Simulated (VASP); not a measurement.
A run of VASP 6.6.1:

Contents of INCAR:

```
SYSTEM = ZrTiAl2O7
PREC = Accurate
ENCUT = 520
EDIFF = 1E-7
ISMEAR = 0
SIGMA = 0.1
LREAL = Auto
LASPH = .True.
NELM = 60
ALGO = Normal
ISIF = 2
LWAVE = .False.
LCHARG = .True.
GGA = PE
LELF = .True.
LVHAR = .True.
ISYM = 0
NBANDS = 89
```

KPOINTS

```
regular mesh
0
Gamma
  3 3 3
  0 0 0
```

The input POSCAR:

```
ZrTiAl2O7
1.0
   -4.5953529607      4.6441932901     -0.2281816711
   -4.7979768701     -0.4308055805      4.7466108879
    0.3270905277      4.7431021466      4.6428958350
O Al Ti Zr
14 4 2 2
Direct
    0.8593383431      0.9614116364      0.2893841855
    0.3375158902      0.9835327788      0.3312970850
    0.9127208282      0.2877046128      0.4398375470
    0.9138768154      0.8919852998      0.8659419412
    0.4565021631      0.3255616851      0.3285222826
    0.3181422344      0.8626909492      0.0147234087
    0.8268687267      0.3459574503      0.9419679927
    0.6522831165      0.6373035876      0.1611831127
    0.1367111808      0.5696263877      0.1663336402
    0.4013394258      0.3158288908      0.9088108298
    0.5389263664      0.6712140878      0.6613041525
    0.1177078526      0.6190573453      0.5907119730
    0.6376716179      0.0404832628      0.6633886706
    0.2027772088      0.1448931519      0.6840645069
    0.0119562772      0.0332122451      0.9744703152
    0.9798533650      0.9591064911      0.5023791224
    0.5082468599      0.9885435702      0.4999631744
    0.1176349321      0.3994333697      0.4660972493
    0.5266363117      0.9673468058      0.0219537399
    0.4843067946      0.5398584005      0.0095806767
    0.0102840440      0.5289853939      0.9633252363
    0.5513825789      0.4149633343      0.5374452317
```

Potentials or basis: VASP PAW PBE potentials, release 64 (O, Al, Ti_sv, Zr_sv).

Launch:

```bash
$ cat potpaw_PBE.64/O/POTCAR potpaw_PBE.64/Al/POTCAR potpaw_PBE.64/Ti_sv/POTCAR potpaw_PBE.64/Zr_sv/POTCAR > POTCAR
$ mpirun -np 1 vasp_std > vasp.out
```

Hardware: 1 thread of AMD EPYC 9R45 96-Core Processor (Zen 5), with other jobs on the host.

Q: How long does it take, and how much memory?

A: Wall time 11 min on 1 thread of AMD EPYC 9R45 96-Core Processor (Zen 5), on a shared host, peak memory 0.41 GiB. Counts: scf iterations 19, k points 14.
